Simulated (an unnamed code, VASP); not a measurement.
Al2O5: VASP beside the unnamed code

```
Al O
1.0
     2.90819    0.00000    0.00000
    -1.45409    2.51856    0.00000
     0.00000    0.00000   12.21426
Al O
2 5
Direct
  0.33333 0.66667 0.11263
  0.66667 0.33333 0.88737
  0.00000 0.00000 0.45017
  0.00000 0.00000 0.54983
  0.66667 0.33333 0.16772
  0.33333 0.66667 0.83228
  0.00000 0.00000 0.00000
```

Alike in both runs: functional PBE; k mesh 12 × 12 × 4; occupations gaussian, width 0.02 eV; collinear spin.

The unnamed code relaxed the structure, and its values are those at the end. VASP's run is a single point on that final structure, the one shown.

|  | VASP | unnamed code |
| --- | --- | --- |
| version | VASP 6.6.1 | unnamed code |
| potentials or method | VASP PAW PBE potentials, release 64 (Al, O) | scalar-relativistic, plane waves, PAW |
| plane-wave cutoff (eV) | 520 | 420 |
| valence electrons in the cell | 36 | 36 |

VASP gave:

| Property | Result |
| --- | --- |
| gap on the k mesh at the Fermi level (eV) | 0.64 |
| least direct gap on the mesh (eV) | 0.94 |
| pressure (GPa) | 0.7 |
| rms of the force components (eV/Å) | 0.362 |
| net moment per atom (μB) | 0.29 |
| size of the moment on the site where the two differ most (μB) | 0.81 |

Q: Which values does the unnamed code return?

A: gap on the k mesh at the Fermi level (eV): 0.62; least direct gap on the mesh (eV): 0.92; pressure (GPa): 0.0; rms of the force components (eV/Å): 0.002; net moment per atom (μB): 0.29; size of the moment on the site where the two differ most (μB): 0.56.

Site moments also hang on the region over which each program counts them. With one functional, cell and mesh, what is left measures potentials, basis and numerics.

Noted on VASP's run: the standard files for N, O and F lose accuracy on very short bonds.

How long it took:

- unnamed code: 25 s of wall time on 1 thread of an Intel Xeon 6975P-C (Granite Rapids), started by `dft run input.yaml --threads 1 --pin off --max-ram 2560MiB --backend cpu --events-out ev --progress --plain --runs-dir out`.

Each run was timed once on a shared host, so it is rough. The unnamed code's time covers its whole relaxation, of 2 steps. The unnamed code was a development build. These times show the scale of the cost.
